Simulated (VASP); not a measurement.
Write the native input for VASP 6.6.1 that does the following.

```yaml
Task: single point
Functional: LDA
Potentials_or_basis: VASP PAW LDA potentials, release 64 (C)
Cutoff: 600 eV
k_mesh: 13 × 13 × 13
Occupations: methfessel-paxton, width 0.1 eV
Spin: no spin polarisation
Dipole_correction: no
Further_INCAR_settings: ALGO = Normal; EDIFF = 1e-06; NBANDS = 11
```

The structure of C lies in POSCAR:

```
C
1.0
    3.9665140750     -0.0000000975     -0.0000000801
    2.8259336128      2.1751296336     -0.0000000805
    1.1405805373     -0.7885600105      2.0271562066
C
2
Direct
    0.1666666667      0.8333333333      0.1666666667
    0.8333333333      0.1666666667      0.8333333333
```

The input as run:

INCAR

```
SYSTEM = C
ALGO = Normal ; EDIFF = 1E-6
ENCUT = 600 ; GGA = CA
GGA_COMPAT = .FALSE. ; ISIF = 2
ISMEAR = 1 ; LASPH = .TRUE.
LCHARG = .FALSE. ; LREAL = .FALSE.
LWAVE = .FALSE. ; NBANDS = 11
NELM = 120 ; PREC = Accurate
SIGMA = 0.1
```

KPOINTS

```
k-points
0
G
  13 13 13
  0 0 0
```

Potentials or basis: VASP PAW LDA potentials, release 64 (C).

The run is started by

```console
$ cat potpaw_LDA.64/C/POTCAR > POTCAR
$ mpirun -np 1 vasp_std > vasp.out
```

It gave:

```json
{"Pressure": "-3.5 GPa", "Largest force": "0.015 eV/Å"}
```

Caveat: the cell stands under tension.

Wall time 72 s on 1 thread of Intel Xeon 8481C, with other jobs on the host, peak memory 0.18 GiB.
